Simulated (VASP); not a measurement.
# SiB6 (P-3m1) in VASP: relaxation of cell and atoms with PBE

Aim: the relaxation of cell and atoms of SiB6 with PBE.

All numbers are computed with VASP 6.6.1; they aren't measurements. Logs are shortened: lines on timing, memory, paths and dates and some standing lists are left out, and cuts for length are marked.

**1. The cell of the first run**

The structure is trigonal, space group P-3m1 (No. 164). Conventional cell: a = 3.932 Å, b = 3.932 Å, c = 4.392 Å, α = 90.00°, β = 90.00°, γ = 120.00°. Within 3.1 Å of Si (site symmetry -3m) lie 12 B at 2.38 Å. Within 2.2 Å of B (site symmetry m) lie 3 B at 1.62 to 1.78 Å.

The cell was generated, and may not be a known phase.

**2. Relaxation of cell and atoms, PBE**

Contents of INCAR:

```
SYSTEM = SiB6
  PREC = Accurate
  ENCUT = 500
  EDIFF = 1E-7
  ISMEAR = 0
  SIGMA = 0.2
  LREAL = .FALSE.
  LASPH = .TRUE.
  NELM = 120
  ALGO = Normal
  ISIF = 3
  LWAVE = .FALSE.
  LCHARG = .FALSE.
  GGA = PE
  IBRION = 2
  NSW = 36
  EDIFFG = -0.08
  GGA_COMPAT = .FALSE.
  NELMIN = 4
```

Contents of KPOINTS:

```
regular mesh
0
G
  5 5 4
  0 0 0
```

Contents of POSCAR:

```
SiB6
1.0
    3.9322529100      0.0000000000      0.0000000000
   -1.9661264600      3.4054309200      0.0000000000
    0.0000000000      0.0000000000      4.3922842600
Si B
1 6
Direct
    0.0000000000      0.0000000000      0.5000000000
    0.4702954300      0.5297045700      0.1977428300
    0.4702954300      0.9405908600      0.1977428300
    0.0594091400      0.5297045700      0.1977428300
    0.5297045700      0.4702954300      0.8022571700
    0.9405908600      0.4702954300      0.8022571700
    0.5297045700      0.0594091400      0.8022571700
```

Potentials or basis: VASP PAW PBE potentials, release 64 (Si, B).

On the command line:

```
cat potpaw_PBE.64/Si/POTCAR potpaw_PBE.64/B/POTCAR > POTCAR
mpirun -np 1 vasp_std > vasp.out
```

OUTCAR:

```text
SYSTEM = SiB6
   PREC = Accurate
   ENCUT = 500
   EDIFF = 1E-7
   ISMEAR = 0
   LREAL = .FALSE.
   LASPH = .TRUE.
   NELM = 120
   ISIF = 3
   GGA = PE
   IBRION = 2
   NSW = 36
   EDIFFG = -0.08
   NELMIN = 4

 ion  position               nearest neighbor table
   1  0.000  0.000  0.500-   7 2.38   3 2.38   7 2.38   3 2.38   2 2.38   5 2.38   2 2.38   5 2.38
                             4 2.38   6 2.38   4 2.38   6 2.38
   2  0.470  0.530  0.198-   4 1.62   3 1.62   5 1.78   1 2.38   1 2.38
   3  0.470  0.941  0.198-   4 1.62   2 1.62   7 1.78   1 2.38   1 2.38
   4  0.059  0.530  0.198-   2 1.62   3 1.62   6 1.78   1 2.38   1 2.38
   5  0.530  0.470  0.802-   6 1.62   7 1.62   2 1.78   1 2.38   1 2.38
   6  0.941  0.470  0.802-   5 1.62   7 1.62   4 1.78   1 2.38   1 2.38
   7  0.530  0.059  0.802-   6 1.62   5 1.62   3 1.78   1 2.38   1 2.38

  LATTYP: Found a hexagonal cell.
 ALAT       =     3.9322529100
 C/A-ratio  =     1.1169892579

  Lattice vectors:

 A1 = (   3.9322529100,   0.0000000000,   0.0000000000)
 A2 = (  -1.9661264600,   3.4054309200,   0.0000000000)
 A3 = (   0.0000000000,   0.0000000000,   4.3922842600)

Analysis of symmetry for initial positions (statically):
=====================================================================
 Subroutine PRICEL returns:
 Original cell was already a primitive cell.

 Routine SETGRP: Setting up the symmetry group for a
 hexagonal supercell.

 Subroutine GETGRP returns: Found 12 space group operations
 (whereof 12 operations were pure point group operations)
 out of a pool of 24 trial point group operations.

The static configuration has the point symmetry D_3d.

Analysis of symmetry for dynamics (positions and initial velocities):
=====================================================================
 Subroutine PRICEL returns:
 Original cell was already a primitive cell.

 Routine SETGRP: Setting up the symmetry group for a
 hexagonal supercell.

 Subroutine GETGRP returns: Found 12 space group operations
 (whereof 12 operations were pure point group operations)
 out of a pool of 24 trial point group operations.

The dynamic configuration has the point symmetry D_3d.

 Subroutine INISYM returns: Found 12 space group operations
 (whereof 12 operations are pure point group operations),
 and found     1 'primitive' translations

----------------------------------------------------------------------------------------

                                     Primitive cell

  volume of cell :      58.8171

  direct lattice vectors                    reciprocal lattice vectors
     3.932252910  0.000000000  0.000000000     0.254307142  0.146824297  0.000000000
    -1.966126460  3.405430920  0.000000000     0.000000000  0.293648594  0.000000000
     0.000000000  0.000000000  4.392284260     0.000000000  0.000000000  0.227671968

  length of vectors
     3.932252910  3.932252918  4.392284260     0.293648594  0.293648594  0.227671968

  position of ions in fractional coordinates (direct lattice)
     0.000000000  0.000000000  0.500000000
     0.470295430  0.529704570  0.197742830
     0.470295430  0.940590860  0.197742830
     0.059409140  0.529704570  0.197742830
     0.529704570  0.470295430  0.802257170
     0.940590860  0.470295430  0.802257170
     0.529704570  0.059409140  0.802257170

  ion indices of the primitive-cell ions
   primitive index   ion index
                 1           1
                 2           2
                 3           3
                 4           4
                 5           5
                 6           6
                 7           7

----------------------------------------------------------------------------------------

 KPOINTS: regular mesh

Automatic generation of k-mesh.
 Grid dimensions read from file:
 generate k-points for:    5    5    4

 Generating k-lattice:

  Cartesian coordinates                     Fractional coordinates (reciprocal lattice)
     0.050861428  0.029364859  0.000000000     0.200000000  0.000000000  0.000000000
     0.000000000  0.058729719  0.000000000     0.000000000  0.200000000  0.000000000
     0.000000000  0.000000000  0.056917992     0.000000000  0.000000000  0.250000000

  Length of vectors
     0.058729719  0.058729719  0.056917992

  Shift w.r.t. Gamma in fractional coordinates (k-lattice)
     0.000000000  0.000000000  0.000000000

 Subroutine IBZKPT returns following result:
 ===========================================

 Found     17 irreducible k-points:

 Following reciprocal coordinates:
            Coordinates               Weight
  0.000000  0.000000  0.000000      1.000000
  0.200000  0.000000  0.000000      6.000000
  0.400000  0.000000  0.000000      6.000000
  0.200000  0.200000  0.000000      6.000000
  0.400000  0.200000  0.000000      6.000000
  0.000000  0.000000  0.250000      2.000000
[... 9 lines left out ...]
  0.200000  0.200000  0.500000      6.000000
  0.400000  0.200000  0.500000      6.000000
   k-points           NKPTS =     17   k-points in BZ     NKDIM =     17   number of bands    NBANDS=     15
   number of dos      NEDOS =    301   number of ions     NIONS =      7
   total plane-waves  NPLWV =  28800
   dimension x,y,z NGX =    30 NGY =   30 NGZ =   32
   dimension x,y,z NGXF=    60 NGYF=   60 NGZF=   64
   ions per type =               1   6
   NGX,Y,Z   is equivalent  to a cutoff of  12.68, 12.68, 12.11 a.u.
   NGXF,Y,Z  is equivalent  to a cutoff of  25.37, 25.37, 24.22 a.u.
 SYSTEM =  SiB6
   PREC   = accura    normal or accurate (medium, high low for compatibility)
   ISTART =      0    job   : 0-new  1-cont  2-samecut
   ICHARG =      2    charge: 1-file 2-atom 10-const
   ISPIN  =      1    spin polarized calculation?
   LNONCOLLINEAR =      F non collinear calculations
   LSORBIT =      F    spin-orbit coupling
   LASPH  =      T    aspherical Exc in radial PAW
   ENCUT  =  500.0 eV  36.75 Ry    6.06 a.u.   7.17  7.17  8.01*2*pi/ulx,y,z
   NELM   =    120;   NELMIN=  4; NELMDL= -5     # of ELM steps
   EDIFF  = 0.1E-06   stopping-criterion for ELM
   LREAL  =      F    real-space projection
   EDIFFG = -.8E-01   stopping-criterion for IOM
   NSW    =     36    number of steps for IOM
   IBRION =      2    ionic relax: 0-MD 1-quasi-New 2-CG
   NFREE  =      1    steps in history (QN), initial steepest desc. (CG)
   ISIF   =      3    stress and relaxation
   ISYM   =      2    0-nonsym 1-usesym 2-fastsym
   POTIM  = 0.5000    time-step for ionic-motion
   TEBEG  =    0.0;   TEEND  =   0.0 temperature during run
   PSTRESS=    0.0 pullay stress
   NELECT =      22.0000    total number of electrons
   NUPDOWN=      -1.0000    fix difference up-down
   EMIN   =  10.00;   EMAX   =-10.00  energy-range for DOS
   EFERMI =   0.00;   METHOD = LEGACY
   ISMEAR =     0;   SIGMA  =   0.20  broadening in eV -4-tet -1-fermi 0-gaus
   EFERMI_NEDOS =   21; number of points for ismear=-14 and -15
   IALGO  =     38    algorithm
   IMIX   =      4    mixing-type and parameters
     AMIX     =   0.40;   BMIX     =  1.00
     AMIX_MAG =   1.60;   BMIX_MAG =  1.00
  volume/ion in A,a.u.               =       8.40        56.70
  Fermi-wavevector in a.u.,A,eV,Ry     =   1.179545  2.229016 18.930136  1.391326
  Thomas-Fermi vector in A             =   2.315854
   LORBIT       =      0    0 simple, 1 ext, 2 COOP (PROOUT), +10 PAW based schemes
   GGA     = PE    functional components
   LHFCALC =     F    Hartree Fock is set to
   AEXX    =    0.0000 exact exchange contribution
   IVDW    =     0    specifies the selected vdW correction
   LEPSILON=     F    determine dielectric tensor
   LRPA    =     F    only Hartree local field effects (RPA)
 conjugate gradient relaxation of ions
 non-spin polarized calculation
 Gauss-broadening in eV      SIGMA  =   0.20
  energy-cutoff  :      500.00
  volume of cell :       58.82
 maximum number of plane-waves:      1516
 NGX is ok and might be reduce to    30

--------------------------------------- Ionic step        1  -------------------------------------------

 number of electron      22.0000000 magnetization

 Free energy of the ion-electron system (eV)
  ---------------------------------------------------
  ext. energy  EPLUGINS =         0.00000000
  ---------------------------------------------------
  free energy    TOTEN  =       -38.06763951 eV

  energy without entropy =      -38.03048598  energy(sigma->0) =      -38.04906274

------------------------ aborting loop because EDIFF is reached ----------------------------------------

  FORCE on cell =-STRESS in cart. coord.  units (eV):
  Direction    XX          YY          ZZ          XY          YZ          ZX
  --------------------------------------------------------------------------------------
  -------------------------------------------------------------------------------------
  Total        1.9712207      1.9712207     -1.9989035     -0.0000000     -0.0000000     -0.0000000
  in kB       53.6959940     53.6959941    -54.4500711     -0.0000001     -0.0000000     -0.0000000
  external PRESSURE =      17.6473057 kB  Pullay stress =       0.0000000 kB
[... 104 lines left out ...]
  FREE ENERGIE OF THE ION-ELECTRON SYSTEM (eV)
  ---------------------------------------------------
  free  energy   TOTEN  =       -39.1848493288 eV

  energy  without entropy=      -39.1522591403  energy(sigma->0) =      -39.16855423

[... ionic steps 4 to 9 ...]

--------------------------------------- Ionic step       10  -------------------------------------------

 number of electron      21.9999999 magnetization

------------------------ aborting loop because EDIFF is reached ----------------------------------------

  FORCE on cell =-STRESS in cart. coord.  units (eV):
  Direction    XX          YY          ZZ          XY          YZ          ZX
  --------------------------------------------------------------------------------------
  -------------------------------------------------------------------------------------
  Total       -1.3610557     -1.3610557     -0.9847737      0.0000000      0.0000000      0.0000000
  in kB      -39.3282213    -39.3282214    -28.4554093      0.0000000      0.0000000      0.0000000
  external PRESSURE =     -35.7039507 kB  Pullay stress =       0.0000000 kB
[... 67 lines left out ...]
  energy  without entropy=      -40.1198151066  energy(sigma->0) =      -40.14312872

--------------------------------------- Ionic step       12  -------------------------------------------

 number of electron      22.0000000 magnetization

 Free energy of the ion-electron system (eV)
  ---------------------------------------------------
  ext. energy  EPLUGINS =         0.00000000
  ---------------------------------------------------
  free energy    TOTEN  =       -40.17034059 eV

  energy without entropy =      -40.12792067  energy(sigma->0) =      -40.14913063

 E-fermi :   8.4650     XC(G=0): -11.9537

 val. band max:        8.2735805360   @ k =   0.2000   0.0000   0.0000
 cond. band min:       8.4841442276   @ k =   0.0000   0.0000   0.2500
 fundamental gap:      0.2105636916
 Fermi energy:         8.4650466022

 k-point     1 :       0.0000    0.0000    0.0000
  band No.  band energies     occupation
      1      -7.8939      2.00000
      2      -2.3107      2.00000
      3      -1.8529      2.00000
      4       0.1788      2.00000
      5       3.0152      2.00000
      6       3.0152      2.00000
      7       3.8607      2.00000
      8       6.1128      2.00000
      9       6.1128      2.00000
     10       7.0883      2.00000
     11       7.0883      2.00000
     12       9.0314      0.00006
     13       9.0314      0.00006
     14       9.0319      0.00006
     15      12.1614      0.00000
[... 320 lines left out ...]
  FREE ENERGIE OF THE ION-ELECTRON SYSTEM (eV)
  ---------------------------------------------------
  free  energy   TOTEN  =       -40.1703405933 eV

  energy  without entropy=      -40.1279206715  energy(sigma->0) =      -40.14913063

 reached required accuracy - stopping structural energy minimisation
```

Run time: 2 min. Hardware: 1 thread of Intel Xeon 8481C, shared host; peak memory 0.17 GiB.

Results:

```
Free energy                           : -40.1703 eV
Relaxed volume                        : 7.76 Å³/atom
Relaxed cell                          : a = 3.690 Å, b = 3.690 Å, c = 4.606 Å, α = 90.00°, β = 90.00°, γ = 120.00°
Space group after relaxing (to 0.1 Å) : P6/mmm (No. 191)
Energy gained by relaxing             : 300.4 meV/atom
Ionic steps                           : 12
Pressure after relaxing               : -0.6 GPa
Largest force after relaxing          : 0.047 eV/Å
Band gap on the k mesh                : zero (bands 11 and 12 overlap by 1.97 eV)
```

Forces in eV/Å, atoms in the order of the input:
```
Si   0.000  0.000  0.000
B    0.040 -0.023  0.004
B    0.000  0.047  0.004
B   -0.040 -0.023  0.004
B   -0.040  0.023 -0.004
B    0.040  0.023 -0.004
B    0.000 -0.047 -0.004
```

Step by step:
```csv
step,energy change (eV),largest force (eV/Å),pressure (GPa),volume (Å³)
1,0.0000,3.6171,1.76,58.82
2,-1.0589,0.7069,-16.69,59.59
3,-1.1172,0.5775,-14.70,59.37
4,-2.0093,0.2658,-1.97,53.44
5,-2.0175,0.3431,0.18,52.92
6,-2.0172,0.3213,-0.36,53.05
7,-2.0457,0.0631,1.15,52.98
8,-2.0503,0.1062,2.07,52.95
9,-2.0784,0.0863,1.32,53.58
10,-2.0921,0.0881,-3.57,55.45
11,-2.0988,0.0967,-2.62,55.03
12,-2.1027,0.0468,-0.55,54.31
```

Final structure:
```
CELL_PARAMETERS angstrom
3.68973 0.00000 0.00000
-1.84486 3.19540 0.00000
0.00000 0.00000 4.60641
ATOMIC_POSITIONS crystal
Si 0.00000 0.00000 0.50000
B 0.49968 0.50032 0.19414
B 0.49968 0.99936 0.19414
B 0.00064 0.50032 0.19414
B 0.50032 0.49968 0.80586
B 0.99936 0.49968 0.80586
B 0.50032 0.00064 0.80586
```

Levels at points of the mesh, in eV from the Fermi level:
```tsv
k point	band 8	band 9	band 10	band 11	band 12	band 13	band 14	band 15
(0.00, 0.00, 0.00)	-2.35	-2.35	-1.38	-1.38	0.57	0.57	0.57	3.70
(0.00, 0.00, 0.50)	-3.76	-3.76	-1.95	-1.95	-1.28	-0.50	-0.50	2.13
```

Caveat: the k points lie up to 0.39 Å⁻¹ apart in the final cell, too coarse for converged energies and pressures of a metal; the relaxation stopped at a loose force limit of 0.08 eV/Å, so its end isn't a converged minimum.

The gap in the log of VASP goes by the Fermi energy; the results here count the filled bands.